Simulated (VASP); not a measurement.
## BaTiO3: single point with PBE

Crystal: BaTiO3.

```
CELL_PARAMETERS angstrom
4.10374 0.00000 0.00000
0.00000 4.10374 0.00000
0.00000 0.00000 4.12241
ATOMIC_POSITIONS crystal
Ba 0.00000 0.00000 0.00000
Ti 0.50000 0.50000 0.49000
O 0.50000 0.50000 0.01900
O 0.50000 0.00000 0.51700
O 0.00000 0.50000 0.51700
```

- Program: VASP 6.6.1
- Task: single point
- Functional: PBE
- Potentials or basis: VASP PAW PBE potentials, release 64 (Ba_sv, Ti_sv, O)
- Cutoff: 600 eV
- k mesh: 5 × 5 × 5
- Occupations: fermi-dirac, width 0.01 eV
- Spin: no spin polarisation
- Dipole correction: no
- Further INCAR settings: ALGO = Normal; EDIFF = 1e-06; NBANDS = 28

```yaml
Pressure: -7.6 GPa
Largest_force: 0.716 eV/Å
Band_gap_on_the_k_mesh: 1.76 eV (least direct gap 1.95 eV)
```

Forces in eV/Å, atoms in the order of the input:
```
Ba   0.000  0.000  0.007
Ti   0.000  0.000 -0.470
O    0.000  0.000  0.716
O    0.000  0.000 -0.126
O    0.000  0.000 -0.126
```

Stress tensor (GPa, compression positive):
```
-7.79  0.00  0.00
 0.00 -7.79  0.00
 0.00  0.00 -7.13
```

Levels at points of the mesh, in eV from the valence-band top:
```
           k point  band 16  band 17  band 18  band 19  band 20  band 21  band 22  band 23  band 24  band 25
(0.00, 0.00, 0.00)    -0.96    -0.87    -0.22    -0.19    -0.19     1.76     1.95     1.95     3.60     3.69
```

It took 53 s on 1 thread of Intel(R) Xeon(R) Processor (Emerald Rapids), with other jobs on the host, peak memory 0.22 GiB.

Caveat: the cell stands under tension; spin-orbit coupling is left out, which moves the levels of the heavy elements. A k mesh can miss the band edges.
